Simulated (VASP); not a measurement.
# ZrB2 (P6/mmm) in VASP: a series of runs, part 4 of 4

VASP 6.6.1. Earlier steps stand in the parts before.

### Step 6. Electric field gradients, LDA (zz strain of -1 %)

INCAR

```
SYSTEM = ZrB2
PREC = Accurate
ENCUT = 420
EDIFF = 1E-8
ISMEAR = -1
SIGMA = 0.03
LREAL = .FALSE.
LASPH = .TRUE.
NELM = 120
ALGO = Normal
ISIF = 2
LWAVE = .FALSE.
LCHARG = .FALSE.
GGA = CA
LEFG = .TRUE.
NBANDS = 16
GGA_COMPAT = .FALSE.
```

KPOINTS

```
regular mesh
0
G
  13 13 10
  0 0 0
```

POSCAR

```
ZrB2
1.0
    3.1649998255      0.0000000000      0.0000000000
   -1.5824999128      2.7409702519      0.0000000000
    0.0000000000      0.0000000000      3.4848000000
Zr B
1 2
Direct
    0.0000000000      0.0000000000      0.0000000000
    0.3333333333      0.6666666667      0.5000000000
    0.6666666667      0.3333333333      0.5000000000
```

Potentials or basis: VASP PAW LDA potentials, release 64 (Zr_sv, B).

The run is started by

```
cat potpaw_LDA.64/Zr_sv/POTCAR potpaw_LDA.64/B/POTCAR > POTCAR
mpirun -np 1 vasp_std > vasp.out
```

OUTCAR:

```text
SYSTEM = ZrB2
   PREC = Accurate
   ENCUT = 420
   EDIFF = 1E-8
   ISMEAR = -1
   LREAL = .FALSE.
   LASPH = .TRUE.
   NELM = 120
   ISIF = 2
   GGA = CA

 ion  position               nearest neighbor table
   1  0.000  0.000  0.000-   2 2.52   3 2.52   2 2.52   3 2.52   3 2.52   3 2.52   2 2.52   2 2.52
                             3 2.52   3 2.52   2 2.52   2 2.52
   2  0.333  0.667  0.500-   3 1.83   3 1.83   3 1.83   1 2.52   1 2.52   1 2.52   1 2.52   1 2.52
                             1 2.52
   3  0.667  0.333  0.500-   2 1.83   2 1.83   2 1.83   1 2.52   1 2.52   1 2.52   1 2.52   1 2.52
                             1 2.52

  LATTYP: Found a hexagonal cell.
 ALAT       =     3.1649998255
 C/A-ratio  =     1.1010427147

  Lattice vectors:

 A1 = (   3.1649998255,   0.0000000000,   0.0000000000)
 A2 = (  -1.5824999128,   2.7409702519,   0.0000000000)
 A3 = (   0.0000000000,   0.0000000000,   3.4848000000)

Analysis of symmetry for initial positions (statically):
=====================================================================
 Subroutine PRICEL returns:
 Original cell was already a primitive cell.

 Routine SETGRP: Setting up the symmetry group for a
 hexagonal supercell.

 Subroutine GETGRP returns: Found 24 space group operations
 (whereof 24 operations were pure point group operations)
 out of a pool of 24 trial point group operations.

The static configuration has the point symmetry D_6h.

Analysis of symmetry for dynamics (positions and initial velocities):
=====================================================================
 Subroutine PRICEL returns:
 Original cell was already a primitive cell.

 Routine SETGRP: Setting up the symmetry group for a
 hexagonal supercell.

 Subroutine GETGRP returns: Found 24 space group operations
 (whereof 24 operations were pure point group operations)
 out of a pool of 24 trial point group operations.

The dynamic configuration has the point symmetry D_6h.

 Subroutine INISYM returns: Found 24 space group operations
 (whereof 24 operations are pure point group operations),
 and found     1 'primitive' translations

----------------------------------------------------------------------------------------

                                     Primitive cell

  volume of cell :      30.2312

  direct lattice vectors                    reciprocal lattice vectors
     3.164999825  0.000000000  0.000000000     0.315955784  0.182417157  0.000000000
    -1.582499913  2.740970252  0.000000000     0.000000000  0.364834313  0.000000000
     0.000000000  0.000000000  3.484800000     0.000000000  0.000000000  0.286960514

  length of vectors
     3.164999825  3.164999826  3.484800000     0.364834313  0.364834313  0.286960514

  position of ions in fractional coordinates (direct lattice)
     0.000000000  0.000000000  0.000000000
     0.333333333  0.666666667  0.500000000
     0.666666667  0.333333333  0.500000000

  ion indices of the primitive-cell ions
   primitive index   ion index
                 1           1
                 2           2
                 3           3

[... 87 lines left out ...]
   EFERMI_NEDOS =   21; number of points for ismear=-14 and -15
   IALGO  =     38    algorithm
   IMIX   =      4    mixing-type and parameters
     AMIX     =   0.40;   BMIX     =  1.00
     AMIX_MAG =   1.60;   BMIX_MAG =  1.00
  volume/ion in A,a.u.               =      10.08        68.00
  Fermi-wavevector in a.u.,A,eV,Ry     =   1.377253  2.602631 25.807880  1.896826
  Thomas-Fermi vector in A             =   2.502423
   LORBIT       =      0    0 simple, 1 ext, 2 COOP (PROOUT), +10 PAW based schemes
   GGA     = CA    functional components
   LHFCALC =     F    Hartree Fock is set to
   AEXX    =    0.0000 exact exchange contribution
   IVDW    =     0    specifies the selected vdW correction
   LEPSILON=     F    determine dielectric tensor
   LRPA    =     F    only Hartree local field effects (RPA)
 non-spin polarized calculation
  energy-cutoff  :      420.00
  volume of cell :       30.23
 maximum number of plane-waves:       605
 NGX is ok and might be reduce to    24

 number of electron      17.9999999 magnetization

 Free energy of the ion-electron system (eV)
  ---------------------------------------------------
  ext. energy  EPLUGINS =         0.00000000
  ---------------------------------------------------
  free energy    TOTEN  =       -27.47096995 eV

  energy without entropy =      -27.46963132  energy(sigma->0) =      -27.47030063

 E-fermi :  10.7793     XC(G=0): -12.6666

 val. band max:       10.6596361957   @ k =   0.2308   0.2308   0.0000
 cond. band min:      10.7912754456   @ k =   0.3077   0.1538   0.0000
 fundamental gap:      0.1316392499
 Fermi energy:        10.7792531284

 k-point     1 :       0.0000    0.0000    0.0000
  band No.  band energies     occupation
      1     -37.6191      2.00000
      2     -15.9636      2.00000
      3     -15.4014      2.00000
      4     -15.4014      2.00000
      5      -1.9692      2.00000
      6       7.9110      2.00000
[... 433 lines left out ...]
      3     -15.6227      2.00000
      4     -15.4475      2.00000
      5      -1.3622      2.00000
      6       6.7635      2.00000
[... 8 lines left out ...]
     15      17.3145      0.00000
     16      18.1379      0.00000

 [... further k-points ...]

------------------------ aborting loop because EDIFF is reached ----------------------------------------

  FORCE on cell =-STRESS in cart. coord.  units (eV):
  Direction    XX          YY          ZZ          XY          YZ          ZX
  --------------------------------------------------------------------------------------
  -------------------------------------------------------------------------------------
  Total       -1.1316728     -1.1316728     -0.2743457      0.0000000      0.0000000      0.0000000
  in kB      -59.9757348    -59.9757348    -14.5396150      0.0000000      0.0000000      0.0000000
  external PRESSURE =     -44.8303616 kB  Pullay stress =       0.0000000 kB

 VOLUME and BASIS-vectors are now :
 -----------------------------------------------------------------------------
  energy-cutoff  :      420.00
  volume of cell :       30.23
      direct lattice vectors                 reciprocal lattice vectors
     3.164999825  0.000000000  0.000000000     0.315955784  0.182417157  0.000000000
    -1.582499913  2.740970252  0.000000000     0.000000000  0.364834313  0.000000000
     0.000000000  0.000000000  3.484800000     0.000000000  0.000000000  0.286960514

 POSITION                                       TOTAL-FORCE (eV/Angst)
 -----------------------------------------------------------------------------------
      0.00000      0.00000      0.00000        -0.000000      0.000000      0.000000
     -0.00000      1.82731      1.74240         0.000000      0.000000      0.000000
      1.58250      0.91366      1.74240        -0.000000     -0.000000      0.000000
 -----------------------------------------------------------------------------------
    total drift:                               -0.000000      0.000000      0.000000

  FREE ENERGIE OF THE ION-ELECTRON SYSTEM (eV)
  ---------------------------------------------------
  free  energy   TOTEN  =       -27.4709699472 eV

  energy  without entropy=      -27.4696313157  energy(sigma->0) =      -27.47030063

 Electric field gradients (V/A^2)
---------------------------------------------------------------------
 ion       V_xx      V_yy      V_zz      V_xy      V_xz      V_yz
---------------------------------------------------------------------
   1     -21.694   -21.694    43.389    -0.000     0.000     0.000
   2      -0.601    -0.601     1.202    -0.000     0.000     0.000
   3      -0.601    -0.601     1.202    -0.000     0.000     0.000
---------------------------------------------------------------------

 Electric field gradients after diagonalization (V/A^2)
 (convention: |V_zz| > |V_xx| > |V_yy|)
----------------------------------------------------------------------
 ion       V_xx      V_yy      V_zz     asymmetry (V_yy - V_xx)/ V_zz
----------------------------------------------------------------------
   1     -21.694   -21.694    43.389       0.000
   2      -0.601    -0.601     1.202       0.000
   3      -0.601    -0.601     1.202       0.000
----------------------------------------------------------------------

           NMR quadrupolar parameters

 Cq : quadrupolar parameter    Cq=e*Q*V_zz/h
 eta: asymmetry parameters     (V_yy - V_xx)/ V_zz
 Q  : nuclear electric quadrupole moment in mb (millibarn)
----------------------------------------------------------------------
 ion       Cq(MHz)       eta       Q (mb)
----------------------------------------------------------------------
   1       0.105       0.000       1.000
   2       0.003       0.000       1.000
   3       0.003       0.000       1.000
----------------------------------------------------------------------
```

OSZICAR:

```text
N       E                     dE             d eps       ncg     rms          rms(c)
DAV:   1     0.835924727289E+02    0.83592E+02   -0.85994E+03  4040   0.960E+02
DAV:   2    -0.269346179267E+02   -0.11053E+03   -0.10663E+03  5360   0.266E+02
DAV:   3    -0.301857468661E+02   -0.32511E+01   -0.32410E+01  5824   0.394E+01
DAV:   4    -0.302300217274E+02   -0.44275E-01   -0.44267E-01  5144   0.437E+00
DAV:   5    -0.302312754366E+02   -0.12537E-02   -0.12537E-02  5944   0.478E-01    0.225E+01
DAV:   6    -0.275295864149E+02    0.27017E+01   -0.59626E+00  5232   0.163E+01    0.903E+00
DAV:   7    -0.274755553316E+02    0.54031E-01   -0.62807E-01  5536   0.487E+00    0.340E+00
DAV:   8    -0.274763963668E+02   -0.84104E-03   -0.11122E-01  4872   0.267E+00    0.393E-01
DAV:   9    -0.274713226283E+02    0.50737E-02   -0.23739E-02  4968   0.116E+00    0.188E-01
DAV:  10    -0.274709664911E+02    0.35614E-03   -0.17254E-03  4752   0.371E-01    0.440E-02
DAV:  11    -0.274709712502E+02   -0.47591E-05   -0.58937E-05  5336   0.701E-02    0.115E-02
DAV:  12    -0.274709702423E+02    0.10079E-05   -0.35173E-06  5064   0.166E-02    0.658E-03
DAV:  13    -0.274709699424E+02    0.29987E-06   -0.59095E-07  6280   0.667E-03    0.120E-03
DAV:  14    -0.274709699472E+02   -0.47426E-08   -0.25400E-08  4584   0.138E-03
   1 F= -.27470970E+02 E0= -.27470301E+02  d E =-.133863E-02
```

Run time: 24 s. Hardware: 1 thread of Intel Xeon 8481C, shared host; peak memory 0.16 GiB.

What came out:

| Item | Value |
| --- | --- |
| Free energy | -27.4710 eV |
| Pressure | -4.5 GPa |
| Band gap on the k mesh | zero (bands 9 and 10 overlap by 0.96 eV) |
| Largest electric field gradient by atom | Zr +43.4; B +1.2 V/Å² |

Stress tensor (GPa, compression positive):
```
-6.00  0.00  0.00
 0.00 -6.00  0.00
 0.00  0.00 -1.45
```

Electric field gradients, principal values (V/Å²):
```csv
atom,least,middle,greatest (by size)
1 Zr,-21.694,-21.694,43.389
2 B,-0.601,-0.601,1.202
3 B,-0.601,-0.601,1.202
```

Caveat: the cell differs from its parent crystal (zz strain of -1 %); the cell stands under tension; without QUAD_EFG the Cq values of the log hold for a quadrupole moment of 1 mb, not for the nuclei.

### Step 7. Overview

```csv
cell,gap on the mesh (eV),pressure (GPa)
"a = 3.102, b = 3.102, c = 3.520 Å, angles 90.0, 90.0, 120.0°, 3 atoms",none,3.8
"a = 3.165, b = 3.165, c = 3.450 Å, angles 90.0, 90.0, 120.0°, 3 atoms",none,-2.0
"a = 3.165, b = 3.165, c = 3.555 Å, angles 90.0, 90.0, 120.0°, 3 atoms",none,-8.9
"a = 3.165, b = 3.165, c = 3.485 Å, angles 90.0, 90.0, 120.0°, 3 atoms",none,-4.5
```

Alike in all rows: task electric field gradients; level LDA; potentials or basis VASP PAW LDA potentials, release 64 (Zr_sv, B); no spin polarisation; k mesh 13 × 13 × 10; cutoff (eV) 420; smearing fermi-dirac 0.03 eV.

Caveats: the cell stands under tension (at least some runs); the stress differs along the axes, from -1 to 6 GPa (at least some runs); the stress differs along the axes, from -5 to 3 GPa (at least some runs).

Total energies depend on the potentials used, so only differences within one code and one set of settings carry meaning.

The gap in the log of VASP goes by the Fermi energy; the results here count the filled bands.